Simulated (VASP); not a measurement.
The system is Ga.

```xyz
4
Lattice="3.0261 0.0000 0.0000 -1.5131 2.6207 0.0000 0.0000 0.0000 9.8833" Properties=species:S:1:pos:R:3 pbc="T T T"
Ga    0.0000    0.0000    0.0000
Ga    0.0000    0.0000    4.9417
Ga    0.0000    1.7471    2.4708
Ga    1.5131    0.8736    7.4125
```

This isn't the form of Ga at room conditions, which is orthorhombic.

```yaml
Program: VASP 6.6.1
Task: relaxation of cell and atoms
Functional: LDA
Potentials_or_basis: VASP PAW LDA potentials, release 64 (Ga_d)
Cutoff: 600 eV
k_mesh: 12 × 12 × 4
Occupations: fermi-dirac, width 0.1 eV
Spin: no spin polarisation
```

At the start: pressure -6.2 GPa; volume 19.59 Å³/atom.

Question: Where does the relaxation end?

Answer: Over 15 steps the energy falls by 53.7 meV/atom and the volume is 17.19 Å³/atom (-12.3 %); space group P6_3/mmc (No. 194, to 0.1 Å) before and after.

The path:
| step | energy change (eV) | largest force (eV/Å) | pressure (GPa) | volume (Å³) |
| --- | --- | --- | --- | --- |
| 1 | 0.0000 | 0.0000 | -6.22 | 78.38 |
| 2 | -0.2077 | 0.0000 | -1.14 | 70.06 |
| 3 | -0.2125 | 0.0000 | -0.09 | 68.86 |
| 4 | -0.2125 | 0.0000 | 0.17 | 68.68 |
| 5 | -0.2125 | 0.0000 | -0.07 | 68.87 |
| 6 | -0.2125 | 0.0000 | 0.07 | 68.76 |
| 7 | -0.2125 | 0.0000 | -0.08 | 68.84 |
| 8 | -0.2125 | 0.0000 | -0.02 | 68.80 |
| 9 | -0.2125 | 0.0000 | -0.06 | 68.80 |
| 10 | -0.2125 | 0.0000 | -0.05 | 68.80 |
| 11 | -0.2126 | 0.0000 | -0.06 | 68.80 |
| 12 | -0.2126 | 0.0000 | -0.07 | 68.80 |
| 13 | -0.2127 | 0.0000 | -0.06 | 68.79 |
| 14 | -0.2133 | 0.0000 | -0.06 | 68.78 |
| 15 | -0.2149 | 0.0000 | -0.01 | 68.74 |

Final structure:
```
Ga
1.0
     2.93995    0.00000    0.00000
    -1.46998    2.54607    0.00000
     0.00000    0.00000    9.18361
Ga
4
Direct
  0.00000 0.00000 0.00000
  0.00000 0.00000 0.50000
  0.33333 0.66667 0.25000
  0.66667 0.33333 0.75000
```

Time and hardware: the LDA cell relaxation behind this (4 atoms in its input) needed 10 min of wall time on one MPI rank of Intel Xeon 6975P-C (Granite Rapids). Command: `mpirun -np 1 vasp_std > vasp.out`. The host was shared, so the time is rough.
